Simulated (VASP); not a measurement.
# MgF2 (P4_2/mnm) in VASP: a series of runs, part 2 of 2

VASP 6.6.1. Earlier steps stand in the parts before.

## 4. Single point, PBE

This run uses another cell than the first one, of 10.88 Å³/atom.

Input file INCAR:

```
PREC = Accurate
ENCUT = 840
EDIFF = 1E-6
ISMEAR = 0
SIGMA = 0.02
LREAL = False
LASPH = True
NELM = 120
ALGO = Normal
ISIF = 2
LWAVE = False
LCHARG = False
GGA = PE
NBANDS = 33
GGA_COMPAT = False
```

Input file KPOINTS:

```
Automatic mesh
0
Gamma
  6 6 8
```

Input file POSCAR:

```
MgF2
1.0
    4.6250000000      0.0000000000      0.0000000000
    0.0000000000      4.6250000000      0.0000000000
    0.0000000000      0.0000000000      3.0520000000
Mg F
2 4
Direct
    0.0000000000      0.0000000000      0.0000000000
    0.5000000000      0.5000000000      0.5000000000
    0.3030000000      0.3030000000      0.0000000000
    0.1970000000      0.8030000000      0.5000000000
    0.6970000000      0.6970000000      0.0000000000
    0.8030000000      0.1970000000      0.5000000000
```

Potentials or basis: VASP PAW PBE potentials, release 64 (Mg_sv, F).

Command:

```console
cat potpaw_PBE.64/Mg_sv/POTCAR potpaw_PBE.64/F/POTCAR > POTCAR
mpirun -np 1 vasp_std > vasp.out
```

OUTCAR:

```text
PREC = Accurate
   ENCUT = 840
   EDIFF = 1E-6
   ISMEAR = 0
   LREAL = False
   LASPH = True
   NELM = 120
   ISIF = 2
   GGA = PE

 ion  position               nearest neighbor table
   1  0.000  0.000  0.000-   3 1.98   5 1.98   4 2.00   6 2.00   4 2.00   6 2.00
   2  0.500  0.500  0.500-   4 1.98   6 1.98   5 2.00   3 2.00   3 2.00   5 2.00
   3  0.303  0.303  0.000-   1 1.98   2 2.00   2 2.00
   4  0.197  0.803  0.500-   2 1.98   1 2.00   1 2.00
   5  0.697  0.697  0.000-   1 1.98   2 2.00   2 2.00
   6  0.803  0.197  0.500-   2 1.98   1 2.00   1 2.00
[... 1074 lines left out ...]
  -------------------------------------------------------------------------------------
  Total        1.7933615      1.7933615      1.9905084     -0.0000000      0.0000000      0.0000000
  in kB       44.0119296     44.0119296     48.8502286     -0.0000000      0.0000000      0.0000000
  external PRESSURE =      45.6246959 kB  Pullay stress =       0.0000000 kB

 VOLUME and BASIS-vectors are now :
 -----------------------------------------------------------------------------
  energy-cutoff  :      840.00
  volume of cell :       65.28
      direct lattice vectors                 reciprocal lattice vectors
     4.625000000  0.000000000  0.000000000     0.216216216  0.000000000  0.000000000
     0.000000000  4.625000000  0.000000000     0.000000000  0.216216216  0.000000000
     0.000000000  0.000000000  3.052000000     0.000000000  0.000000000  0.327653997

 POSITION                                       TOTAL-FORCE (eV/Angst)
 -----------------------------------------------------------------------------------
      0.00000      0.00000      0.00000         0.000000      0.000000      0.000000
      2.31250      2.31250      1.52600         0.000000      0.000000      0.000000
      1.40137      1.40137      0.00000        -0.023078     -0.023078      0.000000
      0.91113      3.71387      1.52600         0.023078     -0.023078      0.000000
      3.22363      3.22363      0.00000         0.023078      0.023078     -0.000000
      3.71387      0.91113      1.52600        -0.023078      0.023078     -0.000000
 -----------------------------------------------------------------------------------
    total drift:                               -0.000000      0.000000     -0.000000

  FREE ENERGIE OF THE ION-ELECTRON SYSTEM (eV)
  ---------------------------------------------------
  free  energy   TOTEN  =       -31.4449001350 eV

  energy  without entropy=      -31.4449001350  energy(sigma->0) =      -31.44490014
```

OSZICAR:

```text
N       E                     dE             d eps       ncg     rms          rms(c)
DAV:   1     0.620885624186E+03    0.62089E+03   -0.39115E+04  3300   0.230E+03
DAV:   2     0.927816708884E+01   -0.61161E+03   -0.59409E+03  3840   0.588E+02
DAV:   3    -0.311908106401E+02   -0.40469E+02   -0.40054E+02  4942   0.136E+02
DAV:   4    -0.338944553459E+02   -0.27036E+01   -0.26872E+01  4358   0.279E+01
DAV:   5    -0.340531380717E+02   -0.15868E+00   -0.15867E+00  4283   0.377E+00    0.120E+01
DAV:   6    -0.313981299024E+02    0.26550E+01   -0.79817E+00  3908   0.178E+01    0.437E+00
DAV:   7    -0.314206186743E+02   -0.22489E-01   -0.26388E-01  3951   0.338E+00    0.251E+00
DAV:   8    -0.314438903361E+02   -0.23272E-01   -0.70816E-02  3628   0.242E+00    0.275E-01
DAV:   9    -0.314443864368E+02   -0.49610E-03   -0.10528E-02  4194   0.651E-01    0.160E-01
DAV:  10    -0.314449014872E+02   -0.51505E-03   -0.11075E-03  3670   0.243E-01    0.325E-02
DAV:  11    -0.314449006460E+02    0.84124E-06   -0.41846E-05  3780   0.462E-02    0.103E-02
DAV:  12    -0.314449001350E+02    0.51095E-06   -0.24229E-06  3204   0.144E-02
   1 F= -.31444900E+02 E0= -.31444900E+02  d E =-.503510E-73
```

Run time: 4.1 min. Hardware: 1 thread of AMD EPYC 7R43 (Zen 3), shared host; peak memory 0.3 GiB.

What came out:

```
Free energy            : -31.4449 eV
Pressure               : 4.6 GPa
Largest force          : 0.033 eV/Å
Band gap on the k mesh : 7.12 eV
```

Forces in eV/Å, atoms in the order of the input:
```
Mg   0.000  0.000  0.000
Mg   0.000  0.000  0.000
F   -0.023 -0.023  0.000
F    0.023 -0.023  0.000
F    0.023  0.023  0.000
F   -0.023  0.023  0.000
```

Stress tensor (GPa, compression positive):
```
4.40 0.00 0.00
0.00 4.40 0.00
0.00 0.00 4.89
```

Levels at points of the mesh, in eV from the valence-band top:
| k point | band 21 | band 22 | band 23 | band 24 | band 25 | band 26 | band 27 | band 28 |
| --- | --- | --- | --- | --- | --- | --- | --- | --- |
| (0.00, 0.00, 0.00) | -0.72 | -0.32 | -0.32 | 0.00 | 7.12 | 12.27 | 12.27 | 13.77 |
| (0.50, 0.00, 0.00) | -0.98 | -0.98 | -0.38 | -0.38 | 9.52 | 9.52 | 13.53 | 13.53 |
| (0.50, 0.50, 0.00) | -0.94 | -0.94 | -0.77 | -0.77 | 11.24 | 11.24 | 11.31 | 11.31 |
| (0.00, 0.00, 0.50) | -1.15 | -1.15 | -0.85 | -0.85 | 11.86 | 11.86 | 14.98 | 14.98 |
| (0.50, 0.00, 0.50) | -0.73 | -0.73 | -0.66 | -0.66 | 12.77 | 12.77 | 13.49 | 13.49 |
| (0.50, 0.50, 0.50) | -0.61 | -0.61 | -0.48 | -0.48 | 13.34 | 13.34 | 13.34 | 13.34 |

Caveat: the cell stands under pressure.

## 5. Overview

| cell | gap on the mesh (eV) | pressure (GPa) | largest force (eV/Å) |
| --- | --- | --- | --- |
| a = 4.486, b = 4.486, c = 2.984 Å, 6 atoms, atomic positions A | 7.70 | 15.6 | 0.01 |
| a = 4.593, b = 4.593, c = 3.041 Å, 6 atoms, atomic positions B | 7.23 | 6.5 | 0.01 |
| a = 4.625, b = 4.625, c = 3.052 Å, 6 atoms, atomic positions C | 7.12 | 4.6 | 0.03 |

Alike in all rows: task single point; level PBE; potentials or basis VASP PAW PBE potentials, release 64 (Mg_sv, F); no spin polarisation; k mesh 6 × 6 × 8; cutoff (eV) 840; smearing gaussian 0.02 eV.

Caveats: the cell stands under pressure.

Absolute energies hang on the potentials; compare differences alone.
